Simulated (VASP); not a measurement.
# TePb (Fm-3m) in VASP: a series of runs, part 2 of 2

VASP 6.6.1. The steps go on from the part before.

**3. Single point, BLYP**

The input, INCAR:

```
SYSTEM = TePb
PREC = Accurate
ENCUT = 520
EDIFF = 1E-6
ISMEAR = -1
SIGMA = 0.05
LREAL = .False.
LASPH = .True.
NELM = 60
ALGO = Normal
ISIF = 2
LWAVE = .False.
LCHARG = .True.
GGA = B5
ALDAX = 1.0
AGGAX = 1.0
AGGAC = 1.0
ALDAC = 0.0
LELF = .True.
LVHAR = .True.
NBANDS = 17
```

The input, KPOINTS:

```
regular mesh
0
Gamma
  7 7 7
  0 0 0
```

The input, POSCAR:

```
TePb
1.0
    0.0000000000      3.2943690292      3.2943690292
    3.2943690292      0.0000000000      3.2943690292
    3.2943690292      3.2943690292      0.0000000000
Pb Te
1 1
Direct
    0.0000000000      0.0000000000      0.0000000000
    0.5000000000      0.5000000000      0.5000000000
```

Potentials or basis: VASP PAW PBE potentials, release 64 (Pb_d, Te).

On the command line:

```console
$ cat potpaw_PBE.64/Pb_d/POTCAR potpaw_PBE.64/Te/POTCAR > POTCAR
$ mpirun -np 1 vasp_std > vasp.out
```

OUTCAR:

```text
SYSTEM = TePb
   PREC = Accurate
   ENCUT = 520
   EDIFF = 1E-6
   ISMEAR = -1
   LREAL = .False.
   LASPH = .True.
   NELM = 60
   ISIF = 2
   GGA = B5

 ion  position               nearest neighbor table
   1  0.000  0.000  0.000-   2 3.29   2 3.29   2 3.29   2 3.29   2 3.29   2 3.29
   2  0.500  0.500  0.500-   1 3.29   1 3.29   1 3.29   1 3.29   1 3.29   1 3.29

  LATTYP: Found a face centered cubic cell.
 ALAT       =     6.5887380584

  Lattice vectors:

 A1 = (   0.0000000000,   3.2943690292,   3.2943690292)
 A2 = (   3.2943690292,   0.0000000000,   3.2943690292)
 A3 = (   3.2943690292,   3.2943690292,   0.0000000000)

Analysis of symmetry for initial positions (statically):
=====================================================================
 Subroutine PRICEL returns:
 Original cell was already a primitive cell.

 Routine SETGRP: Setting up the symmetry group for a
 face centered cubic supercell.

 Subroutine GETGRP returns: Found 48 space group operations
 (whereof 48 operations were pure point group operations)
 out of a pool of 48 trial point group operations.

The static configuration has the point symmetry O_h .

Analysis of symmetry for dynamics (positions and initial velocities):
=====================================================================
 Subroutine PRICEL returns:
 Original cell was already a primitive cell.

 Routine SETGRP: Setting up the symmetry group for a
 face centered cubic supercell.

 Subroutine GETGRP returns: Found 48 space group operations
 (whereof 48 operations were pure point group operations)
 out of a pool of 48 trial point group operations.

The dynamic configuration has the point symmetry O_h .

 Subroutine INISYM returns: Found 48 space group operations
 (whereof 48 operations are pure point group operations),
 and found     1 'primitive' translations

----------------------------------------------------------------------------------------

                                     Primitive cell

  volume of cell :      71.5067

  direct lattice vectors                    reciprocal lattice vectors
     0.000000000  3.294369029  3.294369029    -0.151774132  0.151774132  0.151774132
     3.294369029  0.000000000  3.294369029     0.151774132 -0.151774132  0.151774132
     3.294369029  3.294369029  0.000000000     0.151774132  0.151774132 -0.151774132

  length of vectors
     4.658941361  4.658941361  4.658941361     0.262880508  0.262880508  0.262880508

  position of ions in fractional coordinates (direct lattice)
     0.000000000  0.000000000  0.000000000
     0.500000000  0.500000000  0.500000000

  ion indices of the primitive-cell ions
   primitive index   ion index
                 1           1
                 2           2

----------------------------------------------------------------------------------------

 KPOINTS: regular mesh

Automatic generation of k-mesh.
 Grid dimensions read from file:
 generate k-points for:    7    7    7

 Generating k-lattice:

  Cartesian coordinates                     Fractional coordinates (reciprocal lattice)
    -0.021682019  0.021682019  0.021682019     0.142857143  0.000000000  0.000000000
     0.021682019 -0.021682019  0.021682019     0.000000000  0.142857143  0.000000000
     0.021682019  0.021682019 -0.021682019     0.000000000  0.000000000  0.142857143

  Length of vectors
     0.037554358  0.037554358  0.037554358

  Shift w.r.t. Gamma in fractional coordinates (k-lattice)
     0.000000000  0.000000000  0.000000000

 Subroutine IBZKPT returns following result:
 ===========================================

 Found     20 irreducible k-points:

 Following reciprocal coordinates:
            Coordinates               Weight
  0.000000  0.000000  0.000000      1.000000
  0.142857  0.000000  0.000000      8.000000
  0.285714  0.000000  0.000000      8.000000
  0.428571  0.000000  0.000000      8.000000
  0.142857  0.142857  0.000000      6.000000
  0.285714  0.142857  0.000000     24.000000
[... 12 lines left out ...]
 -0.428571  0.428571  0.142857     24.000000
 -0.285714  0.428571  0.142857     24.000000
   k-points           NKPTS =     20   k-points in BZ     NKDIM =     20   number of bands    NBANDS=     17
   number of dos      NEDOS =    301   number of ions     NIONS =      2
   total plane-waves  NPLWV =  46656
   dimension x,y,z NGX =    36 NGY =   36 NGZ =   36
   dimension x,y,z NGXF=    72 NGYF=   72 NGZF=   72
   ions per type =               1   1
   NGX,Y,Z   is equivalent  to a cutoff of  12.85, 12.85, 12.85 a.u.
   NGXF,Y,Z  is equivalent  to a cutoff of  25.69, 25.69, 25.69 a.u.
 SYSTEM =  TePb
   PREC   = accura    normal or accurate (medium, high low for compatibility)
   ISTART =      0    job   : 0-new  1-cont  2-samecut
   ICHARG =      2    charge: 1-file 2-atom 10-const
   ISPIN  =      1    spin polarized calculation?
   LNONCOLLINEAR =      F non collinear calculations
   LSORBIT =      F    spin-orbit coupling
   LASPH  =      T    aspherical Exc in radial PAW
   ENCUT  =  520.0 eV  38.22 Ry    6.18 a.u.   8.66  8.66  8.66*2*pi/ulx,y,z
   NELM   =     60;   NELMIN=  2; NELMDL= -5     # of ELM steps
   EDIFF  = 0.1E-05   stopping-criterion for ELM
   LREAL  =      F    real-space projection
   EDIFFG = 0.1E-04   stopping-criterion for IOM
   NSW    =      0    number of steps for IOM
   IBRION =     -1    ionic relax: 0-MD 1-quasi-New 2-CG
   NFREE  =      0    steps in history (QN), initial steepest desc. (CG)
   ISIF   =      2    stress and relaxation
   ISYM   =      2    0-nonsym 1-usesym 2-fastsym
   POTIM  = 0.5000    time-step for ionic-motion
   TEBEG  =    0.0;   TEEND  =   0.0 temperature during run
   PSTRESS=    0.0 pullay stress
   NELECT =      20.0000    total number of electrons
   NUPDOWN=      -1.0000    fix difference up-down
   EMIN   =  10.00;   EMAX   =-10.00  energy-range for DOS
   EFERMI =   0.00;   METHOD = LEGACY
   ISMEAR =    -1;   SIGMA  =   0.05  broadening in eV -4-tet -1-fermi 0-gaus
   EFERMI_NEDOS =   21; number of points for ismear=-14 and -15
   IALGO  =     38    algorithm
   IMIX   =      4    mixing-type and parameters
     AMIX     =   0.40;   BMIX     =  1.00
     AMIX_MAG =   1.60;   BMIX_MAG =  1.00
  volume/ion in A,a.u.               =      35.75       241.28
  Fermi-wavevector in a.u.,A,eV,Ry     =   1.070621  2.023181 15.595408  1.146230
  Thomas-Fermi vector in A             =   2.206337
   LORBIT       =      0    0 simple, 1 ext, 2 COOP (PROOUT), +10 PAW based schemes
   GGA     = B5    functional components
   LHFCALC =     F    Hartree Fock is set to
   AEXX    =    0.0000 exact exchange contribution
   IVDW    =     0    specifies the selected vdW correction
   LEPSILON=     F    determine dielectric tensor
   LRPA    =     F    only Hartree local field effects (RPA)
 non-spin polarized calculation
  energy-cutoff  :      520.00
  volume of cell :       71.51
 maximum number of plane-waves:      1948
   NGX = 17   NGY = 17   NGZ = 17

 number of electron      19.9999998 magnetization

 Free energy of the ion-electron system (eV)
  ---------------------------------------------------
  ext. energy  EPLUGINS =         0.00000000
  ---------------------------------------------------
  free energy    TOTEN  =        -6.35337735 eV

  energy without entropy =       -6.35337655  energy(sigma->0) =       -6.35337695

 E-fermi :   5.8471     XC(G=0):  -8.4512

 val. band max:        5.2609938340   @ k =   0.4286   0.0000   0.0000
 cond. band min:       6.4093775055   @ k =   0.4286   0.0000   0.0000
 fundamental gap:      1.1483836715
 Fermi energy:         5.8471039615

 k-point     1 :       0.0000    0.0000    0.0000
  band No.  band energies     occupation
      1     -11.3049      2.00000
      2     -11.3049      2.00000
      3     -11.2954      2.00000
      4     -11.2954      2.00000
      5     -11.2954      2.00000
      6      -6.2256      2.00000
[... 9 lines left out ...]
     16      11.4725      0.00000
     17      13.0904      0.00000
[... 361 lines left out ...]
 k-point    20 :      -0.2857    0.4286    0.1429
  band No.  band energies     occupation
      1     -11.3357      2.00000
      2     -11.3061      2.00000
      3     -11.2918      2.00000
      4     -11.2863      2.00000
      5     -11.2765      2.00000
      6      -4.6428      2.00000
[... 9 lines left out ...]
     16      15.7991      0.00000
     17      16.1307      0.00000

------------------------ aborting loop because EDIFF is reached ----------------------------------------

  FORCE on cell =-STRESS in cart. coord.  units (eV):
  Direction    XX          YY          ZZ          XY          YZ          ZX
  --------------------------------------------------------------------------------------
  -------------------------------------------------------------------------------------
  Total        1.1556105      1.1556105      1.1556105     -0.0000000      0.0000000      0.0000000
  in kB       25.8925789     25.8925789     25.8925789     -0.0000000      0.0000000      0.0000000
  external PRESSURE =      25.8925789 kB  Pullay stress =       0.0000000 kB

 VOLUME and BASIS-vectors are now :
 -----------------------------------------------------------------------------
  energy-cutoff  :      520.00
  volume of cell :       71.51
      direct lattice vectors                 reciprocal lattice vectors
     0.000000000  3.294369029  3.294369029    -0.151774132  0.151774132  0.151774132
     3.294369029  0.000000000  3.294369029     0.151774132 -0.151774132  0.151774132
     3.294369029  3.294369029  0.000000000     0.151774132  0.151774132 -0.151774132

 POSITION                                       TOTAL-FORCE (eV/Angst)
 -----------------------------------------------------------------------------------
      0.00000      0.00000      0.00000         0.000000      0.000000      0.000000
      3.29437      3.29437      3.29437         0.000000      0.000000      0.000000
 -----------------------------------------------------------------------------------
    total drift:                               -0.000000      0.000000      0.000000

  FREE ENERGIE OF THE ION-ELECTRON SYSTEM (eV)
  ---------------------------------------------------
  free  energy   TOTEN  =        -6.3533773505 eV

  energy  without entropy=       -6.3533765517  energy(sigma->0) =       -6.35337695
```

OSZICAR:

```text
N       E                     dE             d eps       ncg     rms          rms(c)
DAV:   1     0.153275136090E+03    0.15328E+03   -0.90899E+03   688   0.112E+03
DAV:   2     0.432802448013E+01   -0.14895E+03   -0.14379E+03   717   0.288E+02
DAV:   3    -0.626205157660E+01   -0.10590E+02   -0.10535E+02   876   0.842E+01
DAV:   4    -0.657000024380E+01   -0.30795E+00   -0.30776E+00   885   0.163E+01
DAV:   5    -0.657987775055E+01   -0.98775E-02   -0.98769E-02   949   0.256E+00    0.288E+00
DAV:   6    -0.635287551363E+01    0.22700E+00   -0.56111E-01   956   0.575E+00    0.173E+00
DAV:   7    -0.635028393362E+01    0.25916E-02   -0.11979E-01   795   0.194E+00    0.947E-01
DAV:   8    -0.635367643059E+01   -0.33925E-02   -0.12514E-02   792   0.104E+00    0.149E-01
DAV:   9    -0.635331727113E+01    0.35916E-03   -0.27194E-03  1023   0.445E-01    0.618E-02
DAV:  10    -0.635336800419E+01   -0.50733E-04   -0.26969E-04   815   0.141E-01    0.244E-02
DAV:  11    -0.635337720697E+01   -0.92028E-05   -0.30194E-05   886   0.417E-02    0.801E-03
DAV:  12    -0.635337735051E+01   -0.14354E-06   -0.63410E-07   647   0.533E-03
   1 F= -.63533774E+01 E0= -.63533770E+01  d E =-.798773E-06
```

stdout:

```text
POSCAR found type information on POSCAR PbTe
 POSCAR found :  2 types and       2 ions
 scaLAPACK will be used
 -----------------------------------------------------------------------------
|                                                                             |
|                                                                             |
|     You enforced a specific xc type in the INCAR file but a different       |
|     I HOPE YOU KNOW WHAT YOU ARE DOING!                                     |
|                                                                             |
 -----------------------------------------------------------------------------

 LDA part: xc-table for (Slater(with rela. corr.)+VWN5), standard interpolation
 POSCAR, INCAR and KPOINTS ok, starting setup
 FFT: planning ... GRIDC
 FFT: planning ... GRID_SOFT
 FFT: planning ... GRID
 WAVECAR not read
 entering main loop
```

Wall time 17 s (1 thread of Intel Xeon 6975P-C (Granite Rapids), shared host); peak memory 0.21 GiB.

Results:

```
Free energy : -6.3534 eV
Pressure    : 2.6 GPa
```

Levels at points of the mesh, in eV from the Fermi level:
```tsv
k point	band 8	band 9	band 10	band 11	band 12	band 13
(0.00, 0.00, 0.00)	-1.65	-1.65	-1.65	3.41	3.41	3.41
```

Caveat: this odd mesh misses L, so gap, dielectric constants and Born charges aren't listed; the PAW data sets were made with another functional, which shifts forces and pressure a little; spin-orbit coupling is left out, which moves the levels of the heavy elements.

**4. Single point, r2SCAN+D3(BJ)**

This run uses another cell than the first one, of 31.71 Å³/atom.

The input, POSCAR:

```
TePb
1.0
    0.0000000000      3.1650427173      3.1650427173
    3.1650427173      0.0000000000      3.1650427173
    3.1650427173      3.1650427173      0.0000000000
Pb Te
1 1
Direct
    0.0000000000      0.0000000000      0.0000000000
    0.5000000000      0.5000000000      0.5000000000
```

The input, INCAR.step1:

```
PREC     = Accurate       # precision mode
ENCUT    = 520            # plane-wave cutoff, eV
ISMEAR   = -1             # smearing method
SIGMA    = 0.05           # smearing width, eV
LREAL    = False          # projectors in reciprocal space
LASPH    = True           # aspherical terms in the spheres
NELM     = 80             # most SCF steps
NBANDS   = 17             # bands
GGA      = PE             # functional
ALGO     = Normal         # electronic algorithm
EDIFF    = 1E-4           # SCF threshold, eV
LWAVE    = True           # write WAVECAR
LCHARG   = False          # write CHGCAR
```

The input, INCAR.step2:

```
PREC     = Accurate       # precision mode
ENCUT    = 520            # plane-wave cutoff, eV
EDIFF    = 1E-6           # SCF threshold, eV
ISMEAR   = -1             # smearing method
SIGMA    = 0.05           # smearing width, eV
LREAL    = False          # projectors in reciprocal space
LASPH    = True           # aspherical terms in the spheres
NELM     = 80             # most SCF steps
ALGO     = Normal         # electronic algorithm
ISIF     = 2              # what is computed and relaxed
LWAVE    = False          # write WAVECAR
LCHARG   = True           # write CHGCAR
METAGGA  = R2SCAN         # meta-GGA
LMIXTAU  = True         
IVDW     = 12             # dispersion correction
VDW_S6   = 1.0          
VDW_S8   = 0.78981345   
VDW_A1   = 0.49484001   
VDW_A2   = 5.73083694   
LELF     = True           # ELF
LVHAR    = True         
NBANDS   = 17             # bands
ISTART   = 1
```

The input, KPOINTS:

```
Automatic mesh
0
Gamma
  7 7 7
```

On the command line:

```console
$ cat potpaw_PBE.64/Pb_d/POTCAR potpaw_PBE.64/Te/POTCAR > POTCAR
$ cp INCAR.step1 INCAR
$ mpirun -np 1 vasp_std > vasp.out
$ cp INCAR.step2 INCAR
$ mpirun -np 1 vasp_std > vasp.out
```

Wall time 40 s (1 thread of Intel Xeon 6975P-C (Granite Rapids), shared host); peak memory 0.22 GiB.

The run converged. Its results:

```yaml
Free_energy: -83.0174 eV
Pressure: 3.9 GPa
Dispersion_energy_per_atom: -0.201 eV
```

Levels at points of the mesh, in eV from the Fermi level:
| k point | band 7 | band 8 | band 9 | band 10 | band 11 | band 12 | band 13 | band 14 |
| --- | --- | --- | --- | --- | --- | --- | --- | --- |
| (0.00, 0.00, 0.00) | -5.95 | -2.27 | -2.27 | -2.27 | 3.91 | 3.91 | 3.91 | 5.52 |

Caveat: this odd mesh misses L, so gap, dielectric constants and Born charges aren't listed; the cell stands under pressure; the PAW data sets were made with another functional, which shifts forces and pressure a little; spin-orbit coupling is left out, which moves the levels of the heavy elements.

**5. Overview**

| level | cell | pressure (GPa) |
| --- | --- | --- |
| PBE+D3(BJ) | a = 4.659 Å, angles 60.0°, 2 atoms | -1.8 |
| BLYP | a = 4.659 Å, angles 60.0°, 2 atoms | 2.6 |
| r2SCAN+D3(BJ) | a = 4.476 Å, angles 60.0°, 2 atoms | 3.9 |

Alike in all rows: task single point; potentials or basis VASP PAW PBE potentials, release 64 (Pb_d, Te); no spin polarisation; k mesh 7 × 7 × 7; cutoff (eV) 520; smearing fermi-dirac 0.05 eV.

Caveats: spin-orbit coupling is left out, which moves the levels of the heavy elements; the PAW data sets were made with another functional, which shifts forces and pressure a little (at least some runs); the cell stands under pressure (at least some runs).

Total energies depend on the potentials used, so only differences within one code and one set of settings carry meaning.
